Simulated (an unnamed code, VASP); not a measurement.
**One calculation of BeZn3Te4, two programs**

Contents of INCAR:

```
PREC = Accurate ; ENCUT = 520
EDIFF = 1E-6 ; ISMEAR = 0
SIGMA = 0.1 ; LREAL = F
LASPH = T ; NELM = 60
ALGO = Normal ; ISIF = 2
LWAVE = F ; LCHARG = F
GGA = PE ; NBANDS = 41
```

Contents of KPOINTS:

```
Automatic mesh
0
Gamma
  2 2 2
```

File POSCAR:

```
BeZn3Te4
1.0
    6.0500555025      0.0000000000      0.0000000000
    0.0000000000      6.0500555025      0.0000000000
    0.0000000000      0.0000000000      6.0500555025
Be Zn Te
1 3 4
Direct
    0.0000000000      1.0000000000      1.0000000000
    0.0000000000      0.5000000000      0.5000000000
    0.5000000000      0.0000000000      0.5000000000
    0.5000000000      0.5000000000      0.0000000000
    0.2378477031      0.2378477031      0.2378477031
    0.7621522969      0.7621522969      0.2378477031
    0.7621522969      0.2378477031      0.7621522969
    0.2378477031      0.7621522969      0.7621522969
```

Input for the unnamed code:

```yaml
crystal:
  lattice:
    - [6.0500555025, 0.0, 0.0]
    - [0.0, 6.0500555025, 0.0]
    - [0.0, 0.0, 6.0500555025]
  atoms:
    - { symbol: Be, position: [0.0, 1.0, 1.0] }
    - { symbol: Zn, position: [0.0, 0.5, 0.5] }
    - { symbol: Zn, position: [0.5, 0.0, 0.5] }
    - { symbol: Zn, position: [0.5, 0.5, 0.0] }
    - { symbol: Te, position: [0.2378477031, 0.2378477031, 0.2378477031] }
    - { symbol: Te, position: [0.7621522969, 0.7621522969, 0.2378477031] }
    - { symbol: Te, position: [0.7621522969, 0.2378477031, 0.7621522969] }
    - { symbol: Te, position: [0.2378477031, 0.7621522969, 0.7621522969] }
basis:
  ecutwfc: 420
kpoints:
  mp_grid: { grid: [2, 2, 2] }
hamiltonian:
  xc: pbe
scf:
  occupations: { method: gaussian, width: 0.1 }
  lower_state_search: "off"
output:
  forces: true
  stress: true
  eigenvalues: true
```

Alike in both runs: task single point; functional PBE; k mesh 2 × 2 × 2; occupations gaussian, width 0.1 eV; no spin polarisation.

```csv
,VASP,unnamed code
version,VASP 6.6.1,unnamed code
potentials or method,"VASP PAW PBE potentials, release 64 (Be, Zn, Te)","scalar-relativistic, plane waves, PAW"
plane-wave cutoff (eV),520,420
valence electrons in the cell,62,102
```

|  | VASP | unnamed code | unnamed code less VASP |
| --- | --- | --- | --- |
| gap on the k mesh at the Fermi level (eV) | 1.60 | 1.60 | +0.001 |
| least direct gap on the mesh (eV) | 1.60 | 1.60 | +0.001 |
| pressure (GPa) | 0.4 | 0.3 | -0.09 |

With one functional, cell and mesh, what is left measures potentials, basis and numerics. VASP's potentials hold 62 valence electrons a cell and the unnamed code's 102, so a difference there can come from the potentials and not from the codes.

The k mesh is coarse, so the values compare programs but aren't converged. Neither program's run includes spin-orbit coupling.

How long it took:

- unnamed code: 2.4 s of wall time on 1 thread of an Intel Xeon 6975P-C (Granite Rapids), started by `dft run input.yaml --threads 1 --pin off --max-ram 2560MiB --backend cpu --events-out ev --progress --plain --runs-dir out`.

Each time is that of a single run on a shared host, so it is rough. A time includes anything else that the run computed. The unnamed code was a development build. These times show the scale of the cost.
